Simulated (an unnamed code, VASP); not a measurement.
MoS2: VASP beside the unnamed code

```
CELL_PARAMETERS angstrom
3.14073 0.00000 0.00000
-1.57036 2.71995 0.00000
0.00000 0.00000 28.01391
ATOMIC_POSITIONS crystal
Mo 0.66667 0.33333 0.00000
Mo 0.33333 0.66667 0.77553
Mo 0.33333 0.66667 0.22447
S 0.33333 0.66667 0.05566
S 0.66667 0.33333 0.83120
S 0.66667 0.33333 0.28008
S 0.33333 0.66667 0.94434
S 0.66667 0.33333 0.71992
S 0.66667 0.33333 0.16880
```

Alike in both runs: task single point; functional PBEsol; k mesh 12 × 12 × 1; occupations gaussian, width 0.05 eV; no spin polarisation.

```csv
,VASP,unnamed code
version,VASP 6.6.1,unnamed code
potentials or method,"VASP PAW PBE potentials, release 64 (Mo_sv, S)","scalar-relativistic, plane waves, PAW"
plane-wave cutoff (eV),520,420
valence electrons in the cell,78,78
```

|  | VASP | unnamed code | unnamed code less VASP |
| --- | --- | --- | --- |
| gap on the k mesh at the Fermi level (eV) | 1.20 | 1.19 | -0.014 |
| least direct gap on the mesh (eV) | 1.77 | 1.76 | -0.005 |

VASP's potentials were made for PBE, not for PBEsol. The functional is the same, so the differences come from potentials, cutoffs and numerics. The unnamed code's warnings: xc potential rough in thin density.

Time and hardware:

- unnamed code: 25 s of wall time on 2 threads of an Intel Xeon at 2.5 GHz (Skylake/Cascade Lake), started by `dft run input.yaml --threads 2 --pin off --max-ram 5120MiB --backend cpu --events-out ev --progress --plain --runs-dir out`.

Each run was timed once on a shared host, so it is rough. A run may also have computed things that aren't shown. The unnamed code was a development build.
